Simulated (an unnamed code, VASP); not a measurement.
# Two plane-wave programs on Ge

File INCAR:

```
SYSTEM = Ge
  PREC = Accurate
  ENCUT = 600
  EDIFF = 1E-7
  ISMEAR = 0
  SIGMA = 0.1
  LREAL = .False.
  LASPH = .True.
  NELM = 80
  ALGO = Normal
  ISIF = 3
  LWAVE = .False.
  LCHARG = .False.
  GGA = PE
  IBRION = 2
  NSW = 90
  EDIFFG = -0.04
```

KPOINTS

```
regular mesh
0
Gamma
  3 3 4
  0 0 0
```

The input POSCAR:

```
Ge
1.0
    7.5136389287      0.0000000000      0.0000000000
   -3.7568194644      6.5070021871      0.0000000000
    0.0000000000      0.0000000000      4.6027619643
Ge
8
Direct
    0.3402235341      0.0000000000      0.1418205333
    0.0000000000      0.3402235341      0.1418205333
    0.6597764659      0.6597764659      0.1418205333
    0.6597764659      0.0000000000      0.1418205333
    0.0000000000      0.6597764659      0.1418205333
    0.3402235341      0.3402235341      0.1418205333
    0.3333333333      0.6666666667      0.4914444800
    0.6666666667      0.3333333333      0.4914444800
```

Input for the unnamed code:

```yaml
crystal:
  lattice:
    - [7.5136389287, 0.0, 0.0]
    - [-3.7568194644, 6.5070021871, 0.0]
    - [0.0, 0.0, 4.6027619643]
  atoms:
    - { symbol: Ge, position: [0.3402235341, 0.0, 0.1418205333] }
    - { symbol: Ge, position: [0.0, 0.3402235341, 0.1418205333] }
    - { symbol: Ge, position: [0.6597764659, 0.6597764659, 0.1418205333] }
    - { symbol: Ge, position: [0.6597764659, 0.0, 0.1418205333] }
    - { symbol: Ge, position: [0.0, 0.6597764659, 0.1418205333] }
    - { symbol: Ge, position: [0.3402235341, 0.3402235341, 0.1418205333] }
    - { symbol: Ge, position: [0.3333333333, 0.6666666667, 0.49144448] }
    - { symbol: Ge, position: [0.6666666667, 0.3333333333, 0.49144448] }
basis:
  ecutwfc: 420
kpoints:
  mp_grid: { grid: [3, 3, 4] }
hamiltonian:
  xc: pbe
scf:
  occupations: { method: gaussian, width: 0.1 }
  lower_state_search: "off"
output:
  forces: true
  stress: true
  eigenvalues: true
relax:
  adjacent_minimum: "off"
  f_tol: 0.04
  max_steps: 70
  cell: { stress_tol: 0.4 }
```

Alike in both runs: task relaxation of cell and atoms; functional PBE; k mesh 3 × 3 × 4; occupations gaussian, width 0.1 eV; no spin polarisation.

|  | VASP | unnamed code |
| --- | --- | --- |
| version | VASP 6.6.1 | unnamed code |
| potentials or method | VASP PAW PBE potentials, release 64 (Ge_d), cutoff 600 eV | scalar-relativistic, plane waves, PAW |
| valence electrons in the cell | 112 | 112 |

```tsv
	VASP	unnamed code	unnamed code less VASP
gap on the k mesh at the Fermi level, each at its own relaxed structure (eV)	none	none	-
relaxed volume (Å³/atom)	21.09	21.08	-0.010
relaxed cell length with the largest relative difference (Å)	3.075	3.078	+0.0036
```

A gap of «none» marks a metal or a gap that the smearing closes.

Noted on VASP's run: the volume moved by over 15 %.

Run times:

|  | unnamed code | VASP |
| --- | --- | --- |
| wall time | 241 s | not given |
| run on | 1 thread | 1 core |
| processor | Intel Xeon at 2.5 GHz (Skylake/Cascade Lake) | Intel Xeon 6975P-C (Granite Rapids) |
| launch command | `dft run input.yaml --threads 1 --pin off --max-ram 2560MiB --backend cpu --events-out ev --progress --plain --runs-dir out` | `mpirun -np 1 vasp_std > vasp.out` |

Each run was timed once on a shared host, so it is rough. The unnamed code's time covers its whole relaxation, of 12 steps. The unnamed code was a development build. These times show the scale of the cost.
